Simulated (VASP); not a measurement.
# Te (P3_121) in VASP: single point with HSE06

Aim: the single point of Te with HSE06.

Everything below comes from runs of VASP 6.6.1. Logs are shortened: lines on timing, memory, paths and dates and some standing lists are left out, and cuts for length are marked.

## Step 1: The cell of the first run

The structure is trigonal, space group P3_121 (No. 152). The conventional cell has a = 4.518 Å, b = 4.518 Å, c = 5.958 Å, α = 90.00°, β = 90.00°, γ = 120.00°. Te (site symmetry 2) has 6 Te at 2.89 to 3.51 Å within 3.8 Å.

## Step 2: Single point, HSE06

The input, POSCAR:

```
Te
1.0
    4.5181111762      0.0000000000      0.0000000000
   -2.2590555881      3.9127990557      0.0000000000
    0.0000000000      0.0000000000      5.9577659849
Te
3
Direct
    0.2683172349      0.0000000000      0.3333333333
    0.0000000000      0.2683172349      0.6666666667
    0.7316827651      0.7316827651      0.0000000000
```

The input, INCAR.step1:

```
PREC = Accurate
ENCUT = 520
EDIFF = 1E-5
ISMEAR = -1
SIGMA = 0.05
LREAL = F
LASPH = T
NELM = 60
ALGO = Normal
ISIF = 2
LWAVE = T
LCHARG = F
NBANDS = 16
GGA = PE
KPAR = 2
```

The input, INCAR.step2:

```
PREC = Accurate
ENCUT = 520
EDIFF = 1E-6
ISMEAR = -1
SIGMA = 0.05
LREAL = F
LASPH = T
NELM = 60
ALGO = Normal
ISIF = 2
LWAVE = F
LCHARG = F
GGA = PE
LHFCALC = T
HFSCREEN = 0.2079
PRECFOCK = Normal
NBANDS = 16
ISTART = 1
KPAR = 2
```

The input, KPOINTS:

```
regular mesh
0
Gamma
  6 6 4
```

Potentials or basis: VASP PAW PBE potentials, release 64 (Te).

Started as:

```bash
$ cat potpaw_PBE.64/Te/POTCAR > POTCAR
$ cp INCAR.step1 INCAR
$ mpirun -np 2 vasp_std > vasp.out
$ cp INCAR.step2 INCAR
$ mpirun -np 2 vasp_std > vasp.out
```

OUTCAR:

```text
PREC = Accurate
   ENCUT = 520
   EDIFF = 1E-6
   ISMEAR = -1
   LREAL = F
   LASPH = T
   NELM = 60
   ISIF = 2
   GGA = PE
   LHFCALC = T
   HFSCREEN = 0.2079
   PRECFOCK = Normal
   ISTART = 1

 ion  position               nearest neighbor table
   1  0.268  0.000  0.333-   3 2.89   2 2.89   3 3.51   3 3.51   2 3.51   2 3.51
   2  0.000  0.268  0.667-   3 2.89   1 2.89   3 3.51   3 3.51   1 3.51   1 3.51
   3  0.732  0.732  0.000-   2 2.89   1 2.89   1 3.51   2 3.51   2 3.51   1 3.51

  LATTYP: Found a hexagonal cell.
 ALAT       =     4.5181111762
 C/A-ratio  =     1.3186408551

  Lattice vectors:

 A1 = (   4.5181111762,   0.0000000000,   0.0000000000)
 A2 = (  -2.2590555881,   3.9127990557,   0.0000000000)
 A3 = (   0.0000000000,   0.0000000000,   5.9577659849)

Analysis of symmetry for initial positions (statically):
=====================================================================
 Subroutine PRICEL returns:
 Original cell was already a primitive cell.

 Routine SETGRP: Setting up the symmetry group for a
 hexagonal supercell.

 Subroutine GETGRP returns: Found  6 space group operations
 (whereof  2 operations were pure point group operations)
 out of a pool of 24 trial point group operations.

The static configuration has the point symmetry C_2 .
 The point group associated with its full space group is D_3 .

Analysis of symmetry for dynamics (positions and initial velocities):
=====================================================================
 Subroutine PRICEL returns:
 Original cell was already a primitive cell.

 Routine SETGRP: Setting up the symmetry group for a
 hexagonal supercell.

 Subroutine GETGRP returns: Found  6 space group operations
 (whereof  2 operations were pure point group operations)
 out of a pool of 24 trial point group operations.

The dynamic configuration has the point symmetry C_2 .
 The point group associated with its full space group is D_3 .

 Subroutine INISYM returns: Found  6 space group operations
 (whereof  2 operations are pure point group operations),
 and found     1 'primitive' translations

----------------------------------------------------------------------------------------

                                     Primitive cell

  volume of cell :     105.3241

  direct lattice vectors                    reciprocal lattice vectors
     4.518111176  0.000000000  0.000000000     0.221331428  0.127785760  0.000000000
    -2.259055588  3.912799056  0.000000000     0.000000000  0.255571519  0.000000000
     0.000000000  0.000000000  5.957765985     0.000000000  0.000000000  0.167848150

  length of vectors
     4.518111176  4.518111176  5.957765985     0.255571519  0.255571519  0.167848150

  position of ions in fractional coordinates (direct lattice)
     0.268317235  0.000000000  0.333333333
     0.000000000  0.268317235  0.666666667
     0.731682765  0.731682765  0.000000000

  ion indices of the primitive-cell ions
   primitive index   ion index
                 1           1
                 2           2
                 3           3

----------------------------------------------------------------------------------------

 KPOINTS: regular mesh

Automatic generation of k-mesh.
 Grid dimensions read from file:
 generate k-points for:    6    6    4

 Generating k-lattice:

  Cartesian coordinates                     Fractional coordinates (reciprocal lattice)
     0.036888571  0.021297627  0.000000000     0.166666667 -0.000000000  0.000000000
     0.000000000  0.042595253  0.000000000     0.000000000  0.166666667  0.000000000
     0.000000000  0.000000000  0.041962038     0.000000000  0.000000000  0.250000000

  Length of vectors
     0.042595253  0.042595253  0.041962038

  Shift w.r.t. Gamma in fractional coordinates (k-lattice)
     0.000000000  0.000000000  0.000000000

 Subroutine IBZKPT returns following result:
 ===========================================

 Found     24 irreducible k-points:

 Following reciprocal coordinates:
            Coordinates               Weight
  0.000000  0.000000  0.000000      1.000000
  0.166667 -0.000000  0.000000      6.000000
  0.333333 -0.000000  0.000000      6.000000
  0.500000  0.000000  0.000000      3.000000
  0.166667  0.166667  0.000000      6.000000
  0.333333  0.166667  0.000000     12.000000
[... 16 lines left out ...]
  0.333333  0.166667  0.500000     12.000000
  0.333333  0.333333  0.500000      2.000000
   k-points           NKPTS =     24   k-points in BZ     NKDIM =    144   number of bands    NBANDS=     16
   number of dos      NEDOS =    301   number of ions     NIONS =      3
   total plane-waves  NPLWV =  62208
   dimension x,y,z NGX =    36 NGY =   36 NGZ =   48
   dimension x,y,z NGXF=    72 NGYF=   72 NGZF=   96
   ions per type =               3
   NGX,Y,Z   is equivalent  to a cutoff of  13.25, 13.25, 13.39 a.u.
   NGXF,Y,Z  is equivalent  to a cutoff of  26.49, 26.49, 26.79 a.u.
 SYSTEM =  unknown system
   PREC   = accura    normal or accurate (medium, high low for compatibility)
   ISTART =      1    job   : 0-new  1-cont  2-samecut
   ICHARG =      0    charge: 1-file 2-atom 10-const
   ISPIN  =      1    spin polarized calculation?
   LNONCOLLINEAR =      F non collinear calculations
   LSORBIT =      F    spin-orbit coupling
   LASPH  =      T    aspherical Exc in radial PAW
   ENCUT  =  520.0 eV  38.22 Ry    6.18 a.u.   8.40  8.40 11.08*2*pi/ulx,y,z
   NELM   =     60;   NELMIN=  2; NELMDL=  0     # of ELM steps
   EDIFF  = 0.1E-05   stopping-criterion for ELM
   LREAL  =      F    real-space projection
   EDIFFG = 0.1E-04   stopping-criterion for IOM
   NSW    =      0    number of steps for IOM
   IBRION =     -1    ionic relax: 0-MD 1-quasi-New 2-CG
   NFREE  =      0    steps in history (QN), initial steepest desc. (CG)
   ISIF   =      2    stress and relaxation
   ISYM   =      3    0-nonsym 1-usesym 2-fastsym
   POTIM  = 0.5000    time-step for ionic-motion
   TEBEG  =    0.0;   TEEND  =   0.0 temperature during run
   PSTRESS=    0.0 pullay stress
   NELECT =      18.0000    total number of electrons
   NUPDOWN=      -1.0000    fix difference up-down
   EMIN   =  10.00;   EMAX   =-10.00  energy-range for DOS
   EFERMI =   0.00;   METHOD = LEGACY
   ISMEAR =    -1;   SIGMA  =   0.05  broadening in eV -4-tet -1-fermi 0-gaus
   EFERMI_NEDOS =   21; number of points for ismear=-14 and -15
   IALGO  =     38    algorithm
   IMIX   =      1    mixing-type and parameters
     AMIX     =   0.40;   BMIX     =  1.00
     AMIX_MAG =   1.60;   BMIX_MAG =  1.00
  volume/ion in A,a.u.               =      35.11       236.92
  Fermi-wavevector in a.u.,A,eV,Ry     =   0.908496  1.716809 11.229773  0.825365
  Thomas-Fermi vector in A             =   2.032429
   LORBIT       =      0    0 simple, 1 ext, 2 COOP (PROOUT), +10 PAW based schemes
   GGA     = PE    functional components
   LHFCALC =     T    Hartree Fock is set to
   PRECFOCK=normal    Normal, Fast or Accurate (Low or Medium for compatibility)
   ENCUT4O =  -1.0   cutoff for four orbital integrals eV
   NKREDX  =     1    reduce k-point grid by
   NKREDY  =     1    reduce k-point grid by
   NKREDZ  =     1    reduce k-point grid by
   AEXX    =    0.2500 exact exchange contribution
   HFSCREEN=    0.2079 screening length (either q_TF or 0.3 A-1)
   HFSCREENC=   0.2079 screening length for correlation (either q_TF or 0.3 A-1)
   ENCUTFOCK=  -1.0 apply spherical cutoff to Coloumb kernel
   IVDW    =     0    specifies the selected vdW correction
   LEPSILON=     F    determine dielectric tensor
   LRPA    =     F    only Hartree local field effects (RPA)
 non-spin polarized calculation
  energy-cutoff  :      520.00
  volume of cell :      105.32
 maximum number of plane-waves:      2878
 NGX is ok and might be reduce to    36

 number of electron      17.9999999 magnetization

 Free energy of the ion-electron system (eV)
  ---------------------------------------------------
  ext. energy  EPLUGINS =         0.00000000
  ---------------------------------------------------
  free energy    TOTEN  =       -11.83135133 eV

  energy without entropy =      -11.83129916  energy(sigma->0) =      -11.83132525

 E-fermi :   5.4754     XC(G=0):  -7.4705

 val. band max:        5.1402687335   @ k =   0.3333   0.3333   0.5000
 cond. band min:       5.7743325243   @ k =   0.3333   0.3333   0.5000
 fundamental gap:      0.6340637908
 Fermi energy:         5.4754151294

 k-point     1 :       0.0000    0.0000    0.0000
  band No.  band energies     occupation
      1      -9.5138      2.00000
      2      -5.9906      2.00000
      3      -5.9906      2.00000
      4       1.9135      2.00000
      5       2.2488      2.00000
      6       2.2488      2.00000
[... 8 lines left out ...]
     15      11.5922      0.00000
     16      12.2035      0.00000

 k-point     2 :       0.1667   -0.0000    0.0000
  band No.  band energies     occupation
      1      -9.3196      2.00000
      2      -6.0667      2.00000
      3      -5.9419      2.00000
      4       0.8002      2.00000
      5       1.4979      2.00000
      6       1.8370      2.00000
[... 8 lines left out ...]
     15      12.0317      0.00000
     16      12.4747      0.00000

 k-point     3 :       0.3333   -0.0000    0.0000
  band No.  band energies     occupation
      1      -8.8113      2.00000
      2      -6.4224      2.00000
      3      -5.8305      2.00000
      4       0.0484      2.00000
      5       0.7368      2.00000
      6       1.3110      2.00000
[... 8 lines left out ...]
     15      12.9948      0.00000
     16      13.8671      0.00000
[... 362 lines left out ...]
 k-point    23 :       0.3333    0.1667    0.5000
  band No.  band energies     occupation
      1      -7.8584      2.00000
      2      -7.6186      2.00000
      3      -5.5535      2.00000
      4      -0.5499      2.00000
      5       0.4513      2.00000
      6       0.6392      2.00000
[... 8 lines left out ...]
     15      12.7140      0.00000
     16      13.4692      0.00000

 k-point    24 :       0.3333    0.3333    0.5000
  band No.  band energies     occupation
      1      -7.5966      2.00000
      2      -7.5966      2.00000
      3      -5.7594      2.00000
      4      -0.3168      2.00000
      5      -0.1646      2.00000
      6      -0.1646      2.00000
[... 8 lines left out ...]
     15      12.4266      0.00000
     16      12.9738      0.00000

------------------------ aborting loop because EDIFF is reached ----------------------------------------

  FORCE on cell =-STRESS in cart. coord.  units (eV):
  Direction    XX          YY          ZZ          XY          YZ          ZX
  --------------------------------------------------------------------------------------
  -------------------------------------------------------------------------------------
  Total       -1.0895896     -1.0895896     -1.9770230      0.0000000     -0.0000000     -0.0000000
  in kB      -16.5746979    -16.5746979    -30.0742222      0.0000000     -0.0000000     -0.0000000
  external PRESSURE =     -21.0745393 kB  Pullay stress =       0.0000000 kB

 VOLUME and BASIS-vectors are now :
 -----------------------------------------------------------------------------
  energy-cutoff  :      520.00
  volume of cell :      105.32
      direct lattice vectors                 reciprocal lattice vectors
     4.518111176  0.000000000  0.000000000     0.221331428  0.127785760  0.000000000
    -2.259055588  3.912799056  0.000000000     0.000000000  0.255571519  0.000000000
     0.000000000  0.000000000  5.957765985     0.000000000  0.000000000  0.167848150

 POSITION                                       TOTAL-FORCE (eV/Angst)
 -----------------------------------------------------------------------------------
      1.21229      0.00000      1.98592        -0.481173      0.000000     -0.000000
     -0.60614      1.04987      3.97184         0.240586     -0.416708      0.000000
      1.65291      2.86293      0.00000         0.240586      0.416708      0.000000
 -----------------------------------------------------------------------------------
    total drift:                               -0.000002     -0.000003      0.000000

  FREE ENERGIE OF THE ION-ELECTRON SYSTEM (eV)
  ---------------------------------------------------
  free  energy   TOTEN  =       -11.8313513337 eV

  energy  without entropy=      -11.8312991647  energy(sigma->0) =      -11.83132525
```

It took 51 min on 2 MPI ranks of Intel Xeon Platinum 8259CL at 2.50GHz (Skylake/Cascade Lake), shared host; peak memory 0.38 GiB.

What came out:

```yaml
Free_energy: -11.8314 eV
Pressure: -2.1 GPa
Largest_force: 0.481 eV/Å
Band_gap_on_the_k_mesh: 0.63 eV
```

Forces on the atoms (eV/Å):
```
Te  -0.481  0.000  0.000
Te   0.241 -0.417  0.000
Te   0.241  0.417  0.000
```

Stress tensor (GPa, compression positive):
```
-1.66  0.00  0.00
 0.00 -1.66  0.00
 0.00  0.00 -3.01
```

Levels at points of the mesh, in eV from the valence-band top:
```csv
k point,band 6,band 7,band 8,band 9,band 10,band 11,band 12,band 13
"(0.00, 0.00, 0.00)",-2.89,-1.80,-1.80,-0.93,1.50,1.50,2.15,5.71
"(0.50, 0.00, 0.00)",-3.81,-3.67,-1.05,-0.88,1.33,1.42,3.65,4.33
"(0.00, 0.00, 0.50)",-2.82,-1.47,-1.15,-1.15,0.95,0.95,0.95,4.79
"(0.50, 0.00, 0.50)",-3.82,-2.55,-2.20,-0.16,1.26,2.50,3.10,5.32
```

Caveat: the PAW data sets were made with another functional, which shifts forces and pressure a little; spin-orbit coupling is left out, which moves the levels of the heavy elements.
